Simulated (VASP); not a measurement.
# KI in VASP: notebook

The runs below take KI through single point, with r2SCAN.

All numbers are computed with VASP 6.6.1; they aren't measurements. Logs are shortened: lines on timing, memory, paths and dates and some standing lists are left out, and cuts for length are marked.

### Step 1. The cell of the first run

The typed cell holds 4 atoms: a = 4.799 Å, b = 4.799 Å, c = 8.415 Å, α = 90.00°, β = 90.00°, γ = 119.99°.

### Step 2. Single point, r2SCAN (41.97 Å³/atom)

POSCAR reads:

```
KI
1.0
    2.3998299035     -4.1561950239      0.0000000000
    2.3998299035      4.1561950239      0.0000000000
    0.0000000000      0.0000000000      8.4154454582
K I
2 2
Direct
    0.5000000000      0.5000000000      0.5000000000
    0.5000000000      0.5000000000      0.0000000000
    0.8333973680      0.1666026320      0.2500000000
    0.1666026320      0.8333973680      0.7500000000
```

INCAR.step1 reads:

```
SYSTEM = KI
PREC = Accurate
ENCUT = 520
ISMEAR = 0
SIGMA = 0.01
LREAL = .FALSE.
LASPH = .TRUE.
NELM = 80
NBANDS = 24
GGA = PE
ALGO = Normal
EDIFF = 1E-4
LWAVE = .TRUE.
LCHARG = .FALSE.
```

INCAR.step2 reads:

```
SYSTEM = KI
PREC = Accurate
ENCUT = 520
EDIFF = 1E-6
ISMEAR = 0
SIGMA = 0.01
LREAL = .FALSE.
LASPH = .TRUE.
NELM = 80
ALGO = Normal
ISIF = 2
LWAVE = .FALSE.
LCHARG = .FALSE.
METAGGA = R2SCAN
LMIXTAU = .TRUE.
NBANDS = 24
ISTART = 1
```

KPOINTS reads:

```
Automatic mesh
0
G
  6 6 4
  0 0 0
```

Potentials or basis: VASP PAW PBE potentials, release 64 (K_sv, I).

Command:

```console
cat potpaw_PBE.64/K_sv/POTCAR potpaw_PBE.64/I/POTCAR > POTCAR
cp INCAR.step1 INCAR
mpirun -np 1 vasp_std > vasp.out
cp INCAR.step2 INCAR
mpirun -np 1 vasp_std > vasp.out
```

OUTCAR:

```text
SYSTEM = KI
   PREC = Accurate
   ENCUT = 520
   EDIFF = 1E-6
   ISMEAR = 0
   LREAL = .FALSE.
   LASPH = .TRUE.
   NELM = 80
   ISIF = 2
   METAGGA = R2SCAN
   ISTART = 1

 ion  position               nearest neighbor table
   1  0.500  0.500  0.500-   4 3.48   3 3.48   4 3.48   3 3.48   3 3.48   4 3.48
   2  0.500  0.500  0.000-   4 3.48   3 3.48   4 3.48   3 3.48   3 3.48   4 3.48
   3  0.833  0.167  0.250-   1 3.48   2 3.48   1 3.48   2 3.48   1 3.48   2 3.48
   4  0.167  0.833  0.750-   1 3.48   2 3.48   1 3.48   2 3.48   1 3.48   2 3.48

  LATTYP: Found a base centered orthorhombic cell.
 ALAT       =     4.7996598070
 B/A-ratio  =     1.7318706704
 C/A-ratio  =     1.7533420694

  Lattice vectors:

 A1 = (   2.3998299035,  -4.1561950239,   0.0000000000)
 A2 = (   2.3998299035,   4.1561950239,   0.0000000000)
 A3 = (   0.0000000000,   0.0000000000,   8.4154454582)

Analysis of symmetry for initial positions (statically):
=====================================================================
 Subroutine PRICEL returns:
 Original cell was already a primitive cell.

 Routine SETGRP: Setting up the symmetry group for a
 base centered orthorhombic supercell.

 Subroutine GETGRP returns: Found  8 space group operations
 (whereof  4 operations were pure point group operations)
 out of a pool of  8 trial point group operations.

The static configuration has the point symmetry C_2h.
 The point group associated with its full space group is D_2h.

Analysis of symmetry for dynamics (positions and initial velocities):
=====================================================================
 Subroutine PRICEL returns:
 Original cell was already a primitive cell.

 Routine SETGRP: Setting up the symmetry group for a
 base centered orthorhombic supercell.

 Subroutine GETGRP returns: Found  8 space group operations
 (whereof  4 operations were pure point group operations)
 out of a pool of  8 trial point group operations.

The dynamic configuration has the point symmetry C_2h.
 The point group associated with its full space group is D_2h.

 Subroutine INISYM returns: Found  8 space group operations
 (whereof  4 operations are pure point group operations),
 and found     1 'primitive' translations

----------------------------------------------------------------------------------------

                                     Primitive cell

  volume of cell :     167.8740

  direct lattice vectors                    reciprocal lattice vectors
     2.399829904 -4.156195024  0.000000000     0.208348100 -0.120302343  0.000000000
     2.399829904  4.156195024  0.000000000     0.208348100  0.120302343  0.000000000
     0.000000000  0.000000000  8.415445458     0.000000000  0.000000000  0.118829123

  length of vectors
     4.799285430  4.799285430  8.415445458     0.240585919  0.240585919  0.118829123

  position of ions in fractional coordinates (direct lattice)
     0.500000000  0.500000000  0.500000000
     0.500000000  0.500000000  0.000000000
     0.833397368  0.166602632  0.250000000
     0.166602632  0.833397368  0.750000000

  ion indices of the primitive-cell ions
   primitive index   ion index
                 1           1
                 2           2
                 3           3
                 4           4

----------------------------------------------------------------------------------------

 KPOINTS: Automatic mesh

Automatic generation of k-mesh.
 Grid dimensions read from file:
 generate k-points for:    6    6    4

 Generating k-lattice:

  Cartesian coordinates                     Fractional coordinates (reciprocal lattice)
     0.034724683 -0.020050391  0.000000000     0.166666667  0.000000000  0.000000000
     0.034724683  0.020050391  0.000000000     0.000000000  0.166666667  0.000000000
     0.000000000  0.000000000  0.029707281     0.000000000  0.000000000  0.250000000

  Length of vectors
     0.040097653  0.040097653  0.029707281

  Shift w.r.t. Gamma in fractional coordinates (k-lattice)
     0.000000000  0.000000000  0.000000000

 Subroutine IBZKPT returns following result:
 ===========================================

 Found     39 irreducible k-points:

 Following reciprocal coordinates:
            Coordinates               Weight
  0.000000  0.000000  0.000000      1.000000
  0.166667 -0.000000  0.000000      4.000000
  0.333333  0.000000  0.000000      4.000000
  0.500000 -0.000000  0.000000      2.000000
  0.166667  0.166667  0.000000      2.000000
  0.333333  0.166667  0.000000      4.000000
[... 16 lines left out ...]
  0.333333  0.333333  0.250000      4.000000
  0.500000  0.333333  0.250000      8.000000
 [... further k-points ...]
   k-points           NKPTS =     39   k-points in BZ     NKDIM =     39   number of bands    NBANDS=     24
   number of dos      NEDOS =    301   number of ions     NIONS =      4
   total plane-waves  NPLWV =  82944
   dimension x,y,z NGX =    36 NGY =   36 NGZ =   64
   dimension x,y,z NGXF=    72 NGYF=   72 NGZF=  128
   ions per type =               2   2
   NGX,Y,Z   is equivalent  to a cutoff of  12.47, 12.47, 12.64 a.u.
   NGXF,Y,Z  is equivalent  to a cutoff of  24.94, 24.94, 25.29 a.u.
 SYSTEM =  KI
   PREC   = accura    normal or accurate (medium, high low for compatibility)
   ISTART =      1    job   : 0-new  1-cont  2-samecut
   ICHARG =      0    charge: 1-file 2-atom 10-const
   ISPIN  =      1    spin polarized calculation?
   LNONCOLLINEAR =      F non collinear calculations
   LSORBIT =      F    spin-orbit coupling
   LASPH  =      T    aspherical Exc in radial PAW
   ENCUT  =  520.0 eV  38.22 Ry    6.18 a.u.   8.92  8.92 15.65*2*pi/ulx,y,z
   NELM   =     80;   NELMIN=  2; NELMDL=  0     # of ELM steps
   EDIFF  = 0.1E-05   stopping-criterion for ELM
   LREAL  =      F    real-space projection
   EDIFFG = 0.1E-04   stopping-criterion for IOM
   NSW    =      0    number of steps for IOM
   IBRION =     -1    ionic relax: 0-MD 1-quasi-New 2-CG
   NFREE  =      0    steps in history (QN), initial steepest desc. (CG)
   ISIF   =      2    stress and relaxation
   ISYM   =      2    0-nonsym 1-usesym 2-fastsym
   POTIM  = 0.5000    time-step for ionic-motion
   TEBEG  =    0.0;   TEEND  =   0.0 temperature during run
   PSTRESS=    0.0 pullay stress
   NELECT =      32.0000    total number of electrons
   NUPDOWN=      -1.0000    fix difference up-down
   EMIN   =  10.00;   EMAX   =-10.00  energy-range for DOS
   EFERMI =   0.00;   METHOD = LEGACY
   ISMEAR =     0;   SIGMA  =   0.01  broadening in eV -4-tet -1-fermi 0-gaus
   EFERMI_NEDOS =   21; number of points for ismear=-14 and -15
   IALGO  =     38    algorithm
   IMIX   =      4    mixing-type and parameters
     AMIX     =   0.40;   BMIX     =  1.00
     AMIX_MAG =   1.60;   BMIX_MAG =  1.00
  volume/ion in A,a.u.               =      41.97       283.22
  Fermi-wavevector in a.u.,A,eV,Ry     =   0.942172  1.780447 12.077737  0.887689
  Thomas-Fermi vector in A             =   2.069756
   LORBIT       =      0    0 simple, 1 ext, 2 COOP (PROOUT), +10 PAW based schemes
   METAGGA = R2SCAN    functional components
   LHFCALC =     F    Hartree Fock is set to
   AEXX    =    0.0000 exact exchange contribution
   IVDW    =     0    specifies the selected vdW correction
   LEPSILON=     F    determine dielectric tensor
   LRPA    =     F    only Hartree local field effects (RPA)
 non-spin polarized calculation
 Gauss-broadening in eV      SIGMA  =   0.01
  energy-cutoff  :      520.00
  volume of cell :      167.87
 maximum number of plane-waves:      4548
   NGX = 17   NGY = 17   NGZ = 31

 number of electron      32.0000001 magnetization

 Free energy of the ion-electron system (eV)
  ---------------------------------------------------
  ext. energy  EPLUGINS =         0.00000000
  ---------------------------------------------------
  free energy    TOTEN  =       -67.85539917 eV

  energy without entropy =      -67.85539917  energy(sigma->0) =      -67.85539917

 E-fermi :  -0.3133     XC(G=0):  -7.7210

 val. band max:       -0.4022491062   @ k =   0.0000   0.0000   0.0000
 cond. band min:       4.2474217788   @ k =   0.0000   0.0000   0.0000
 fundamental gap:      4.6496708850
 Fermi energy:        -0.3133387372

 k-point     1 :       0.0000    0.0000    0.0000
  band No.  band energies     occupation
      1     -30.1279      2.00000
      2     -30.1216      2.00000
      3     -13.0884      2.00000
      4     -12.8507      2.00000
      5     -12.8507      2.00000
      6     -12.8346      2.00000
[... 16 lines left out ...]
     23       7.0955      0.00000
     24       8.2822      0.00000

 k-point     2 :       0.1667   -0.0000    0.0000
  band No.  band energies     occupation
      1     -30.1273      2.00000
      2     -30.1211      2.00000
      3     -13.0565      2.00000
      4     -12.8979      2.00000
      5     -12.8545      2.00000
      6     -12.8484      2.00000
[... 16 lines left out ...]
     23       7.3102      0.00000
     24       7.8556      0.00000

 k-point     3 :       0.3333    0.0000    0.0000
  band No.  band energies     occupation
      1     -30.1261      2.00000
      2     -30.1200      2.00000
      3     -13.0154      2.00000
      4     -12.9535      2.00000
      5     -12.8759      2.00000
      6     -12.8620      2.00000
[... 16 lines left out ...]
     23       7.8956      0.00000
     24       8.4078      0.00000

 k-point     4 :       0.5000   -0.0000    0.0000
  band No.  band energies     occupation
      1     -30.1255      2.00000
      2     -30.1195      2.00000
      3     -13.0383      2.00000
      4     -12.9310      2.00000
      5     -12.8895      2.00000
      6     -12.8658      2.00000
[... 16 lines left out ...]
     23       8.5464      0.00000
     24       8.5757      0.00000

 k-point     5 :       0.1667    0.1667    0.0000
  band No.  band energies     occupation
      1     -30.1264      2.00000
      2     -30.1203      2.00000
      3     -13.0082      2.00000
      4     -12.9537      2.00000
      5     -12.8666      2.00000
      6     -12.8662      2.00000
[... 451 lines left out ...]
 k-point    22 :      -0.1667    0.1667    0.2500
  band No.  band energies     occupation
      1     -30.1264      2.00000
      2     -30.1220      2.00000
      3     -13.0280      2.00000
      4     -12.9034      2.00000
      5     -12.8530      2.00000
      6     -12.8520      2.00000
[... 16 lines left out ...]
     23       7.4539      0.00000
     24       7.5795      0.00000

 k-point    23 :       0.3333    0.3333    0.2500
  band No.  band energies     occupation
      1     -30.1243      2.00000
      2     -30.1201      2.00000
      3     -12.9514      2.00000
      4     -12.9513      2.00000
      5     -12.9160      2.00000
      6     -12.8772      2.00000
[... 16 lines left out ...]
     23       8.5286      0.00000
     24       8.8121      0.00000

 k-point    24 :       0.5000    0.3333    0.2500
  band No.  band energies     occupation
      1     -30.1246      2.00000
      2     -30.1204      2.00000
      3     -12.9906      2.00000
      4     -12.9341      2.00000
      5     -12.8997      2.00000
      6     -12.8770      2.00000
[... 16 lines left out ...]
     23       8.1448      0.00000
     24       8.6244      0.00000

 [... further k-points ...]
[... 5 lines left out ...]
  --------------------------------------------------------------------------------------
  -------------------------------------------------------------------------------------
  Total        0.9360010      0.9337042      1.0088399      0.0000000      0.0000000      0.0000000
  in kB        8.9331251      8.9112041      9.6282938      0.0000000      0.0000000      0.0000000
  external PRESSURE =       9.1575410 kB  Pullay stress =       0.0000000 kB

 VOLUME and BASIS-vectors are now :
 -----------------------------------------------------------------------------
  energy-cutoff  :      520.00
  volume of cell :      167.87
      direct lattice vectors                 reciprocal lattice vectors
     2.399829904 -4.156195024  0.000000000     0.208348100 -0.120302343  0.000000000
     2.399829904  4.156195024  0.000000000     0.208348100  0.120302343  0.000000000
     0.000000000  0.000000000  8.415445458     0.000000000  0.000000000  0.118829123

 POSITION                                       TOTAL-FORCE (eV/Angst)
 -----------------------------------------------------------------------------------
      2.39983      0.00000      4.20772         0.000000     -0.000000     -0.000000
      2.39983      0.00000      0.00000         0.000000     -0.000000     -0.000000
      2.39983     -2.77133      2.10386         0.000000      0.000609     -0.000000
      2.39983      2.77133      6.31158         0.000000     -0.000609      0.000000
 -----------------------------------------------------------------------------------
    total drift:                                0.000000      0.000000      0.000000

  FREE ENERGIE OF THE ION-ELECTRON SYSTEM (eV)
  ---------------------------------------------------
  free  energy   TOTEN  =       -67.8553991727 eV

  energy  without entropy=      -67.8553991727  energy(sigma->0) =      -67.85539917
```

Wall time 8.5 min (1 thread of AMD EPYC 7R13 (Zen 3), shared host); peak memory 0.35 GiB.

What came out:

| Quantity | Value |
| --- | --- |
| Free energy | -67.8554 eV |
| Pressure | 0.9 GPa |
| Band gap on the k mesh | 4.65 eV |

Caveat: the PAW data sets were made with another functional, which shifts forces and pressure a little; spin-orbit coupling is left out, which moves the levels of the heavy elements. A k mesh can miss the band edges.

### Step 3. Single point, r2SCAN (43.31 Å³/atom)

This run uses another cell than the first one, of 43.31 Å³/atom.

POSCAR reads:

```
KI
1.0
    2.4250931274     -4.1999476605      0.0000000000
    2.4250931274      4.1999476605      0.0000000000
    0.0000000000      0.0000000000      8.5040356048
K I
2 2
Direct
    0.5000000000      0.5000000000      0.5000000000
    0.5000000000      0.5000000000      0.0000000000
    0.8333973680      0.1666026320      0.2500000000
    0.1666026320      0.8333973680      0.7500000000
```

INCAR.step1 reads:

```
SYSTEM = KI
ALGO = Normal
EDIFF = 1E-4
ENCUT = 520
GGA = PE
ISMEAR = 0
LASPH = .True.
LCHARG = .False.
LREAL = .False.
LWAVE = .True.
NBANDS = 24
NELM = 60
PREC = Accurate
SIGMA = 0.01
```

INCAR.step2 reads:

```
SYSTEM = KI
ALGO = Normal
EDIFF = 1E-6
ENCUT = 520
ISIF = 2
ISMEAR = 0
ISTART = 1
LASPH = .True.
LCHARG = .True.
LELF = .True.
LMIXTAU = .True.
LREAL = .False.
LVHAR = .True.
LWAVE = .False.
METAGGA = R2SCAN
NBANDS = 24
NELM = 60
PREC = Accurate
SIGMA = 0.01
```

KPOINTS reads:

```
k-points
0
Gamma
  6 6 4
  0 0 0
```

Potentials or basis: VASP PAW PBE potentials, release 64 (K_sv, I).

Command:

```console
cat potpaw_PBE.64/K_sv/POTCAR potpaw_PBE.64/I/POTCAR > POTCAR
cp INCAR.step1 INCAR
mpirun -np 1 vasp_std > vasp.out
cp INCAR.step2 INCAR
mpirun -np 1 vasp_std > vasp.out
```

Wall time 9 min (1 thread of AMD EPYC 7R13 (Zen 3), shared host); peak memory 0.35 GiB.

It converged, with:

| Property | Result |
| --- | --- |
| Free energy | -67.8786 eV |
| Pressure | 0.4 GPa |
| Band gap on the k mesh | 4.57 eV |

Levels at points of the mesh, in eV from the valence-band top:
```csv
k point,band 13,band 14,band 15,band 16,band 17,band 18,band 19,band 20
"(0.00, 0.00, 0.00)",-0.29,-0.21,0.00,0.00,4.57,6.10,6.18,7.28
"(0.50, 0.00, 0.00)",-0.71,-0.64,-0.39,-0.37,5.54,6.37,6.39,7.84
"(0.50, 0.50, 0.00)",-0.71,-0.64,-0.39,-0.37,5.54,6.37,6.39,7.84
"(0.00, 0.00, 0.50)",-0.15,-0.15,-0.15,-0.15,5.67,5.67,6.88,6.88
"(0.50, 0.00, 0.50)",-0.56,-0.56,-0.38,-0.38,6.12,6.12,6.26,6.26
"(0.50, 0.50, 0.50)",-0.56,-0.56,-0.38,-0.38,6.12,6.12,6.26,6.26
```

Caveat: the PAW data sets were made with another functional, which shifts forces and pressure a little; spin-orbit coupling is left out, which moves the levels of the heavy elements. A k mesh can miss the band edges.

(Continued in part 2 of 2.)
